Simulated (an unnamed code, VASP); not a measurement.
## SnO in VASP and in the unnamed code

INCAR

```
PREC = Accurate
ENCUT = 520
EDIFF = 1E-6
ISMEAR = 0
SIGMA = 0.15
LREAL = F
LASPH = T
NELM = 100
ALGO = Fast
ISIF = 2
LWAVE = F
LCHARG = F
GGA = PS
NBANDS = 28
```

Contents of KPOINTS:

```
Automatic mesh
0
Gamma
  12 12 10
```

The input POSCAR:

```
SnO
1.0
    3.5013834051      0.0000000000      0.0000000000
    0.0000000000      3.5013834051      0.0000000000
    0.0000000000      0.0000000000      4.9351999095
Sn O
2 2
Direct
    0.0000000000      0.5000000000      0.2425296443
    0.5000000000      0.0000000000      0.7574703557
    0.0000000000      0.0000000000      0.0000000000
    0.5000000000      0.5000000000      0.0000000000
```

Input for the unnamed code:

```yaml
crystal:
  lattice:
    - [3.5013834051, 0.0, 0.0]
    - [0.0, 3.5013834051, 0.0]
    - [0.0, 0.0, 4.9351999095]
  atoms:
    - { symbol: Sn, position: [0.0, 0.5, 0.2425296443] }
    - { symbol: Sn, position: [0.5, 0.0, 0.7574703557] }
    - { symbol: O, position: [0.0, 0.0, 0.0] }
    - { symbol: O, position: [0.5, 0.5, 0.0] }
basis:
  ecutwfc: 520.0
kpoints:
  mp_grid: { grid: [12, 12, 10] }
hamiltonian:
  xc: pbesol
scf:
  occupations: { method: gaussian, width: 0.15 }
output:
  forces: true
  stress: true
  eigenvalues: true
```

Alike in both runs: task single point; functional PBEsol; k mesh 12 × 12 × 10; occupations gaussian, width 0.15 eV; no spin polarisation.

|  | VASP | unnamed code |
| --- | --- | --- |
| version | VASP 6.6.1 | unnamed code |
| potentials or method | VASP PAW PBE potentials, release 64 (Sn_d, O) | scalar-relativistic, plane waves, PAW |
| plane-wave cutoff (eV) | 520 | 520 |
| valence electrons in the cell | 40 | 40 |

```tsv
	VASP	unnamed code	unnamed code less VASP
gap on the k mesh at the Fermi level (eV)	none	none	-
pressure (GPa)	19.5	19.1	-0.45
traceless stress, the component that is largest in VASP (GPa)	-10.42	-10.50	-0.079
rms of the force components (eV/Å)	0.661	0.610	-0.0509
```

VASP's potentials were made for PBE, not for PBEsol. Atom by atom the forces differ by 0.051 eV/Å (rms over components). A gap of «none» marks a metal or a gap that the smearing closes.

How long it took:

|  | VASP | unnamed code |
| --- | --- | --- |
| wall time | not given | 16 s |
| run on | 1 core | 1 thread |
| processor | virtual AMD Turin | Intel Xeon Platinum 8259CL (Skylake/Cascade Lake) |
| launch command | `mpirun -np 1 vasp_std > vasp.out` | `dft run input.yaml --threads 1 --pin off --max-ram 2048MiB --backend cpu --events-out ev --progress --plain --runs-dir out` |

Each time is that of a single run on a host shared with other jobs, which can slow it. A time includes anything else that the run computed. The unnamed code was a development build.
